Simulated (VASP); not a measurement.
# Al2Cu (P4/mmm) in VASP: single point with RPBE

Aim: the single point of Al2Cu with RPBE.

Everything below comes from runs of VASP 6.6.1. Logs are shortened: lines on timing, memory, paths and dates and some standing lists are left out, and cuts for length are marked.

## (1) The cell of the first run

The structure is tetragonal, space group P4/mmm (No. 123). The conventional cell has a = 3.759 Å, b = 3.759 Å, c = 2.972 Å, α = 90.00°, β = 90.00°, γ = 90.00°. Al (site symmetry mmm) has 4 Cu at 2.40 Å and 6 Al at 2.66 to 2.97 Å within 3.2 Å. Cu (site symmetry 4/mmm) has 8 Al at 2.40 Å and 2 Cu at 2.97 Å within 3.2 Å.

## (2) Single point, RPBE

Input file INCAR:

```
SYSTEM = Al2Cu
PREC = Accurate ; ENCUT = 600
EDIFF = 1E-6 ; ISMEAR = 0
SIGMA = 0.15 ; LREAL = .False.
LASPH = .True. ; NELM = 120
ALGO = Normal ; ISIF = 2
LWAVE = .False. ; LCHARG = .True.
GGA = RP ; LELF = .True.
LVHAR = .True. ; NBANDS = 16
GGA_COMPAT = .False.
```

Input file KPOINTS:

```
Automatic mesh
0
Gamma
  10 10 14
  0 0 0
```

Input file POSCAR:

```
Al2Cu
1.0
    3.7593000000      0.0000000000      0.0000000000
    0.0000000000      3.7593000000      0.0000000000
    0.0000000000      0.0000000000      2.9719000000
Al Cu
2 1
Direct
    0.5000000000      0.0000000000      0.5000000000
    0.0000000000      0.5000000000      0.5000000000
    0.0000000000      0.0000000000      0.0000000000
```

Potentials or basis: VASP PAW PBE potentials, release 64 (Al, Cu).

On the command line:

```sh
$ cat potpaw_PBE.64/Al/POTCAR potpaw_PBE.64/Cu/POTCAR > POTCAR
$ mpirun -np 1 vasp_std > vasp.out
```

OUTCAR:

```text
SYSTEM = Al2Cu
   PREC = Accurate
   ENCUT = 600
   EDIFF = 1E-6
   ISMEAR = 0
   LREAL = .False.
   LASPH = .True.
   NELM = 120
   ISIF = 2
   GGA = RP

 ion  position               nearest neighbor table
   1  0.500  0.000  0.500-   3 2.40   3 2.40   3 2.40   3 2.40   2 2.66   2 2.66   2 2.66   2 2.66

   2  0.000  0.500  0.500-   3 2.40   3 2.40   3 2.40   3 2.40   1 2.66   1 2.66   1 2.66   1 2.66

   3  0.000  0.000  0.000-   1 2.40   2 2.40   1 2.40   2 2.40   2 2.40   2 2.40   1 2.40   1 2.40

  LATTYP: Found a simple tetragonal cell.
 ALAT       =     3.7593000000
 C/A-ratio  =     0.7905461123

  Lattice vectors:

 A1 = (   3.7593000000,   0.0000000000,   0.0000000000)
 A2 = (   0.0000000000,   3.7593000000,   0.0000000000)
 A3 = (   0.0000000000,   0.0000000000,   2.9719000000)

Analysis of symmetry for initial positions (statically):
=====================================================================
 Subroutine PRICEL returns:
 Original cell was already a primitive cell.

 Routine SETGRP: Setting up the symmetry group for a
 simple tetragonal supercell.

 Subroutine GETGRP returns: Found 16 space group operations
 (whereof 16 operations were pure point group operations)
 out of a pool of 16 trial point group operations.

The static configuration has the point symmetry D_4h.

Analysis of symmetry for dynamics (positions and initial velocities):
=====================================================================
 Subroutine PRICEL returns:
 Original cell was already a primitive cell.

 Routine SETGRP: Setting up the symmetry group for a
 simple tetragonal supercell.

 Subroutine GETGRP returns: Found 16 space group operations
 (whereof 16 operations were pure point group operations)
 out of a pool of 16 trial point group operations.

The dynamic configuration has the point symmetry D_4h.

 Subroutine INISYM returns: Found 16 space group operations
 (whereof 16 operations are pure point group operations),
 and found     1 'primitive' translations

----------------------------------------------------------------------------------------

                                     Primitive cell

  volume of cell :      41.9999

  direct lattice vectors                    reciprocal lattice vectors
     3.759300000  0.000000000  0.000000000     0.266006969  0.000000000  0.000000000
     0.000000000  3.759300000  0.000000000     0.000000000  0.266006969  0.000000000
     0.000000000  0.000000000  2.971900000     0.000000000  0.000000000  0.336485077

  length of vectors
     3.759300000  3.759300000  2.971900000     0.266006969  0.266006969  0.336485077

  position of ions in fractional coordinates (direct lattice)
     0.500000000  0.000000000  0.500000000
     0.000000000  0.500000000  0.500000000
     0.000000000  0.000000000  0.000000000

  ion indices of the primitive-cell ions
   primitive index   ion index
                 1           1
                 2           2
                 3           3

----------------------------------------------------------------------------------------

 KPOINTS: Automatic mesh

Automatic generation of k-mesh.
 Grid dimensions read from file:
 generate k-points for:   10   10   14

 Generating k-lattice:

  Cartesian coordinates                     Fractional coordinates (reciprocal lattice)
     0.026600697  0.000000000  0.000000000     0.100000000  0.000000000  0.000000000
     0.000000000  0.026600697  0.000000000     0.000000000  0.100000000  0.000000000
     0.000000000  0.000000000  0.024034648     0.000000000  0.000000000  0.071428571

  Length of vectors
     0.026600697  0.026600697  0.024034648

  Shift w.r.t. Gamma in fractional coordinates (k-lattice)
     0.000000000  0.000000000  0.000000000

 Subroutine IBZKPT returns following result:
 ===========================================

 Found    168 irreducible k-points:

 Following reciprocal coordinates:
            Coordinates               Weight
  0.000000  0.000000  0.000000      1.000000
  0.100000  0.000000  0.000000      4.000000
  0.200000  0.000000  0.000000      4.000000
  0.300000  0.000000  0.000000      4.000000
  0.400000  0.000000  0.000000      4.000000
  0.500000  0.000000  0.000000      2.000000
[... 16 lines left out ...]
  0.100000  0.000000  0.071429      8.000000
  0.200000  0.000000  0.071429      8.000000
 [... further k-points ...]
   k-points           NKPTS =    168   k-points in BZ     NKDIM =    168   number of bands    NBANDS=     16
   number of dos      NEDOS =    301   number of ions     NIONS =      3
   total plane-waves  NPLWV =  21600
   dimension x,y,z NGX =    30 NGY =   30 NGZ =   24
   dimension x,y,z NGXF=    60 NGYF=   60 NGZF=   48
   ions per type =               2   1
   NGX,Y,Z   is equivalent  to a cutoff of  13.27, 13.27, 13.43 a.u.
   NGXF,Y,Z  is equivalent  to a cutoff of  26.53, 26.53, 26.85 a.u.
 SYSTEM =  Al2Cu
   PREC   = accura    normal or accurate (medium, high low for compatibility)
   ISTART =      0    job   : 0-new  1-cont  2-samecut
   ICHARG =      2    charge: 1-file 2-atom 10-const
   ISPIN  =      1    spin polarized calculation?
   LNONCOLLINEAR =      F non collinear calculations
   LSORBIT =      F    spin-orbit coupling
   LASPH  =      T    aspherical Exc in radial PAW
   ENCUT  =  600.0 eV  44.10 Ry    6.64 a.u.   7.51  7.51  5.94*2*pi/ulx,y,z
   NELM   =    120;   NELMIN=  2; NELMDL= -5     # of ELM steps
   EDIFF  = 0.1E-05   stopping-criterion for ELM
   LREAL  =      F    real-space projection
   EDIFFG = 0.1E-04   stopping-criterion for IOM
   NSW    =      0    number of steps for IOM
   IBRION =     -1    ionic relax: 0-MD 1-quasi-New 2-CG
   NFREE  =      0    steps in history (QN), initial steepest desc. (CG)
   ISIF   =      2    stress and relaxation
   ISYM   =      2    0-nonsym 1-usesym 2-fastsym
   POTIM  = 0.5000    time-step for ionic-motion
   TEBEG  =    0.0;   TEEND  =   0.0 temperature during run
   PSTRESS=    0.0 pullay stress
   NELECT =      17.0000    total number of electrons
   NUPDOWN=      -1.0000    fix difference up-down
   EMIN   =  10.00;   EMAX   =-10.00  energy-range for DOS
   EFERMI =   0.00;   METHOD = LEGACY
   ISMEAR =     0;   SIGMA  =   0.15  broadening in eV -4-tet -1-fermi 0-gaus
   EFERMI_NEDOS =   21; number of points for ismear=-14 and -15
   IALGO  =     38    algorithm
   IMIX   =      4    mixing-type and parameters
     AMIX     =   0.40;   BMIX     =  1.00
     AMIX_MAG =   1.60;   BMIX_MAG =  1.00
  volume/ion in A,a.u.               =      14.00        94.48
  Fermi-wavevector in a.u.,A,eV,Ry     =   1.210993  2.288446 19.953010  1.466505
  Thomas-Fermi vector in A             =   2.346523
   LORBIT       =      0    0 simple, 1 ext, 2 COOP (PROOUT), +10 PAW based schemes
   GGA     = RP    functional components
   LHFCALC =     F    Hartree Fock is set to
   AEXX    =    0.0000 exact exchange contribution
   IVDW    =     0    specifies the selected vdW correction
   LEPSILON=     F    determine dielectric tensor
   LRPA    =     F    only Hartree local field effects (RPA)
 non-spin polarized calculation
 Gauss-broadening in eV      SIGMA  =   0.15
  energy-cutoff  :      600.00
  volume of cell :       42.00
 maximum number of plane-waves:      1428
   NGX = 15   NGY = 15   NGZ = 11

 number of electron      17.0000018 magnetization

 Free energy of the ion-electron system (eV)
  ---------------------------------------------------
  ext. energy  EPLUGINS =         0.00000000
  ---------------------------------------------------
  free energy    TOTEN  =        -9.66062199 eV

  energy without entropy =       -9.64794142  energy(sigma->0) =       -9.65428170

 E-fermi :   8.6778     XC(G=0): -10.9446

 val. band max:        8.6724586422   @ k =   0.1000   0.1000   0.3571
 cond. band min:       8.6781659515   @ k =   0.4000   0.2000   0.0000
 fundamental gap:      0.0057073092
 Fermi energy:         8.6777855190

 k-point     1 :       0.0000    0.0000    0.0000
  band No.  band energies     occupation
      1      -2.6758      2.00000
      2       3.1488      2.00000
      3       3.3297      2.00000
      4       4.1618      2.00000
      5       4.1618      2.00000
      6       4.2129      2.00000
[... 8 lines left out ...]
     15      17.3268      0.00000
     16      21.4675      0.00000

 k-point     2 :       0.1000    0.0000    0.0000
  band No.  band energies     occupation
      1      -2.5744      2.00000
      2       3.1162      2.00000
      3       3.3150      2.00000
      4       4.1540      2.00000
      5       4.1630      2.00000
      6       4.1836      2.00000
[... 8 lines left out ...]
     15      19.0323      0.00000
     16      20.7916      0.00000

 k-point     3 :       0.2000    0.0000    0.0000
  band No.  band energies     occupation
      1      -2.2738      2.00000
      2       2.8692      2.00000
      3       3.3113      2.00000
      4       4.1134      2.00000
      5       4.1338      2.00000
      6       4.1661      2.00000
[... 8 lines left out ...]
     15      19.5725      0.00000
     16      21.1127      0.00000

 k-point     4 :       0.3000    0.0000    0.0000
  band No.  band energies     occupation
      1      -1.7905      2.00000
      2       2.1649      2.00000
      3       3.3394      2.00000
      4       4.0369      2.00000
      5       4.1092      2.00000
      6       4.1700      2.00000
[... 8 lines left out ...]
     15      18.3476      0.00000
     16      21.0775      0.00000
[... 324 lines left out ...]
 k-point    22 :       0.0000    0.0000    0.0714
  band No.  band energies     occupation
      1      -2.5882      2.00000
      2       3.1692      2.00000
      3       3.3568      2.00000
      4       4.0925      2.00000
      5       4.0925      2.00000
      6       4.2203      2.00000
[... 8 lines left out ...]
     15      17.3951      0.00000
     16      20.9034      0.00000

 k-point    23 :       0.1000    0.0000    0.0714
  band No.  band energies     occupation
      1      -2.4868      2.00000
      2       3.1369      2.00000
      3       3.3430      2.00000
      4       4.0817      2.00000
      5       4.0924      2.00000
      6       4.1951      2.00000
[... 8 lines left out ...]
     15      19.0755      0.00000
     16      19.8583      0.00000

 k-point    24 :       0.2000    0.0000    0.0714
  band No.  band energies     occupation
      1      -2.1867      2.00000
      2       2.8969      2.00000
      3       3.3375      2.00000
      4       4.0584      2.00000
      5       4.0849      2.00000
      6       4.1418      2.00000
[... 8 lines left out ...]
     15      18.5747      0.00000
     16      21.0991      0.00000

 [... further k-points ...]

------------------------ aborting loop because EDIFF is reached ----------------------------------------

  FORCE on cell =-STRESS in cart. coord.  units (eV):
  Direction    XX          YY          ZZ          XY          YZ          ZX
  --------------------------------------------------------------------------------------
  -------------------------------------------------------------------------------------
  Total        7.3022471      7.3022471      3.9724604      0.0000000      0.0000000      0.0000000
  in kB      278.5601238    278.5601238    151.5381552      0.0000000      0.0000000      0.0000000
  external PRESSURE =     236.2194676 kB  Pullay stress =       0.0000000 kB

 VOLUME and BASIS-vectors are now :
 -----------------------------------------------------------------------------
  energy-cutoff  :      600.00
  volume of cell :       42.00
      direct lattice vectors                 reciprocal lattice vectors
     3.759300000  0.000000000  0.000000000     0.266006969  0.000000000  0.000000000
     0.000000000  3.759300000  0.000000000     0.000000000  0.266006969  0.000000000
     0.000000000  0.000000000  2.971900000     0.000000000  0.000000000  0.336485077

 POSITION                                       TOTAL-FORCE (eV/Angst)
 -----------------------------------------------------------------------------------
      1.87965      0.00000      1.48595         0.000000      0.000000      0.000000
      0.00000      1.87965      1.48595         0.000000      0.000000      0.000000
      0.00000      0.00000      0.00000         0.000000      0.000000      0.000000
 -----------------------------------------------------------------------------------
    total drift:                                0.000000      0.000000      0.000000

  FREE ENERGIE OF THE ION-ELECTRON SYSTEM (eV)
  ---------------------------------------------------
  free  energy   TOTEN  =        -9.6606219881 eV

  energy  without entropy=       -9.6479414199  energy(sigma->0) =       -9.65428170
```

Wall time 2.2 min (1 thread of Intel Xeon 8481C, shared host); peak memory 0.26 GiB.

What came out:

| Item | Value |
| --- | --- |
| Free energy | -9.6606 eV |
| Pressure | 23.6 GPa |
| Band gap on the k mesh | zero (an odd number of electrons rules out a gap without spin polarisation) |

Caveat: the stress differs along the axes, from 15 to 28 GPa; the PAW data sets were made with another functional, which shifts forces and pressure a little.
